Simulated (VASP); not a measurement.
TiCo2: single point with PBEsol

TiCo2:

```xyz
6
Lattice="0.0000 3.3418 3.3418 3.3418 0.0000 3.3418 3.2719 3.2719 0.0699" Properties=species:S:1:pos:R:3 pbc="T T T"
Ti    3.3092    3.3092    3.3745
Ti    4.9580    4.9580    5.0675
Co    0.8267    0.8267    0.8442
Co    0.8267    2.4976    2.5151
Co    2.4627    2.4627    0.8791
Co    2.4976    0.8267    2.5151
```

This cell differs from its parent crystal: biaxial strain in the a-b plane: +2.0 %.

- Program: VASP 6.6.1
- Task: single point
- Functional: PBEsol
- Potentials or basis: VASP PAW PBE potentials, release 64 (Ti_sv, Co)
- Cutoff: 550 eV
- k mesh: 10 × 10 × 10
- Occupations: gaussian, width 0.1 eV
- Spin: no spin polarisation
- Dipole correction: no
- Second try: not_converged
- Further INCAR settings: ALGO = All; EDIFF = 1e-06; NBANDS = 39

| Quantity | Value |
| --- | --- |
| Pressure | -6.5 GPa |
| Largest force | 0.043 eV/Å |
| Band gap on the k mesh | zero (bands 30 and 31 overlap by 0.71 eV) |

Forces in eV/Å, atoms in the order of the input:
```
Ti   0.025  0.025 -0.025
Ti  -0.025 -0.025  0.025
Co   0.000  0.000  0.000
Co   0.000  0.000  0.000
Co   0.000  0.000  0.000
Co   0.000  0.000  0.000
```

Stress tensor (GPa, compression positive):
```
-6.45  2.66 -2.66
 2.66 -6.45 -2.66
-2.66 -2.66 -6.45
```

Levels at points of the mesh, in eV from the Fermi level:
| k point | band 26 | band 27 | band 28 | band 29 | band 30 | band 31 | band 32 | band 33 | band 34 | band 35 |
| --- | --- | --- | --- | --- | --- | --- | --- | --- | --- | --- |
| (0.00, 0.00, 0.00) | -0.67 | -0.67 | -0.59 | -0.56 | -0.48 | -0.48 | 0.73 | 0.85 | 0.85 | 0.94 |
| (0.50, 0.00, 0.00) | -0.60 | -0.58 | -0.37 | -0.31 | 0.13 | 0.15 | 0.55 | 0.60 | 0.83 | 0.92 |
| (0.50, 0.50, 0.00) | -1.73 | -0.62 | -0.57 | -0.51 | -0.46 | -0.09 | 0.03 | 0.85 | 0.93 | 1.56 |
| (0.00, 0.00, 0.50) | -0.71 | -0.66 | -0.43 | -0.43 | 0.12 | 0.12 | 0.50 | 0.50 | 0.73 | 0.87 |

Run time: 7.5 min on 4 MPI ranks on AMD EPYC 7R43 64-Core Processor (Zen 3) (shared host), peak memory 0.69 GiB a rank.

Caveat: the cell differs from its parent crystal (biaxial strain in the a-b plane: +2.0 %); the cell stands under tension; the PAW data sets were made with another functional, which shifts forces and pressure a little; the run has no spin polarisation. Spin polarisation is off, so any magnetic state and its effect on volume and gap are missing.
